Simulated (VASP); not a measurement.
Runs of VASP 6.6.1 on CoSn3. The structure is that of space group Pm-3m (No. 221), or close to it. The cells are those of the table. 

| task | level | spin | cell | k mesh | cutoff (eV) | gap on the mesh (eV) | pressure (GPa) | moment (μB) |
| --- | --- | --- | --- | --- | --- | --- | --- | --- |
| single point | PBE | off | a = 4.492 Å, 4 atoms | 10 × 10 × 10 | 520 | none | (b) | - |
| relaxation of cell and atoms | PBE | collinear, ferromagnetic start | relaxed from a = 4.256 Å, 4 atoms | 6 × 6 × 6 | 600 | none | -0.2 | 0.00 |
| single point | PBE | collinear, ferromagnetic start | a = 4.256 Å, 4 atoms | 4 × 4 × 4 | 520 | none | 13.8 | (a) |
| single point | r2SCAN | off | a = 4.492 Å, 4 atoms | 10 × 10 × 10 | 520 | none | -3.7 | - |
| single point | PBE | collinear, ferromagnetic start | a = 4.488 Å, 4 atoms | 6 × 6 × 6 | 520 | none | 0.3 | 1.60 |

Alike in all rows: potentials or basis VASP PAW PBE potentials, release 64 (Sn_d, Co); smearing gaussian 0.1 eV.

Problem. Fill in the values left out.

Solution. (a) 1.37; (b) -1.6.

Caveats: some runs use coarse meshes; spin-orbit coupling is left out, which moves the levels of the heavy elements; the cell stands under tension (at least some runs); the PAW data sets were made with another functional, which shifts forces and pressure a little (at least some runs).

A k mesh can miss the band edges, and the runs leave out spin-orbit coupling on Sn.

A gap of «none» marks levels without a gap at the run's occupations.

Wall time of the runs with 4 atoms in the input: PBE single point (3 runs), 26 to 73 s each on one MPI rank of Intel Xeon 6975P-C (Granite Rapids); r2SCAN single point, 3.6 min on one MPI rank of Intel Xeon 6975P-C (Granite Rapids); PBE cell relaxation, 7.7 min on one MPI rank of Intel Xeon Platinum 8488C (Sapphire Rapids). Launch command: `mpirun -np 1 vasp_std > vasp.out`. Each time covers all that its run computed. The hosts were shared, so the times are rough.
